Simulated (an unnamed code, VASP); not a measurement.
## InP in VASP and in the unnamed code

```
CELL_PARAMETERS angstrom
0.00000 2.89300 2.63605
2.89300 0.00000 2.63605
2.89300 2.89300 0.00000
ATOMIC_POSITIONS crystal
In 0.00000 0.00000 0.00000
P 0.50000 0.50000 0.50000
```

Alike in both runs: task single point; functional PBE; k mesh 12 × 12 × 12; occupations gaussian, width 0.1 eV; no spin polarisation.

|  | VASP | unnamed code |
| --- | --- | --- |
| version | VASP 6.6.1 | unnamed code |
| potentials or method | VASP PAW PBE potentials, release 64 (In_d, P) | scalar-relativistic, plane waves, PAW |
| plane-wave cutoff (eV) | 500 | 420 |
| valence electrons in the cell | 18 | 18 |

|  | VASP | unnamed code | unnamed code less VASP |
| --- | --- | --- | --- |
| gap on the k mesh at the Fermi level (eV) | none | none | - |
| pressure (GPa) | -1.4 | -1.4 | +0.04 |
| traceless stress, the component that is largest in VASP (GPa) | 6.91 | 6.94 | +0.034 |

A gap of «none» marks a metal or a gap that the smearing closes. With one functional, cell and mesh, what is left measures potentials, basis and numerics.
